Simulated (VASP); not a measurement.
Write the native input for VASP 6.6.1 that does the following.

* Task: single point
* Functional: PBE
* Potentials or basis: VASP PAW PBE potentials, release 64 (Cu)
* Cutoff: 520 eV
* k mesh: 14 × 14 × 2
* Occupations: methfessel-paxton, width 0.1 eV
* Spin: no spin polarisation
* Dipole correction: no
* Further INCAR settings: ALGO = Normal; EDIFF = 1e-06; NBANDS = 108

The structure of Cu (an interface model) lies in POSCAR:

```
Cu
1.0
    2.5660435636      0.0000000000      0.0000000000
   -1.2830217818      2.2222589133      0.0000000000
    0.0000000000      0.0000000000     35.5411638269
Cu
17
Direct
    0.0000000000      0.0000000000      0.0001376203
    0.3333333333      0.6666666667      0.0590008381
    0.6666666667      0.3333333333      0.1177373618
    0.0000000000      0.0000000000      0.1765345287
    0.3333333333      0.6666666667      0.2353668741
    0.6666666667      0.3333333333      0.2941838617
    0.0000000000      0.0000000000      0.3529710441
    0.3333333333      0.6666666667      0.4117667932
    0.6666666667      0.3333333333      0.4705882454
    0.0000000000      0.0000000000      0.5294096975
    0.3333333333      0.6666666667      0.5882054466
    0.6666666667      0.3333333333      0.6469926290
    0.0000000000      0.0000000000      0.7058096167
    0.3333333333      0.6666666667      0.7646419620
    0.6666666667      0.3333333333      0.8234391289
    0.0000000000      0.0000000000      0.8821756527
    0.3333333333      0.6666666667      0.9410388704
```

The input as run:

INCAR

```
SYSTEM = Cu
  PREC = Accurate
  ENCUT = 520
  EDIFF = 1E-6
  ISMEAR = 1
  SIGMA = 0.1
  LREAL = .False.
  LASPH = .True.
  NELM = 120
  ALGO = Normal
  ISIF = 2
  LWAVE = .False.
  LCHARG = .False.
  GGA = PE
  NBANDS = 108
  GGA_COMPAT = .False.
```

KPOINTS

```
regular mesh
0
Gamma
  14 14 2
  0 0 0
```

Potentials or basis: VASP PAW PBE potentials, release 64 (Cu).

Run with:

```sh
$ cat potpaw_PBE.64/Cu/POTCAR > POTCAR
$ mpirun -np 1 vasp_std > vasp.out
```

Results of the run:

- Pressure: 0.9 GPa
- Band gap on the k mesh: zero (an odd number of electrons rules out a gap without spin polarisation)

It took 23 min on 1 thread of Intel(R) Xeon(R) 6975P-C (Granite Rapids), with other jobs on the host, peak memory 0.78 GiB.
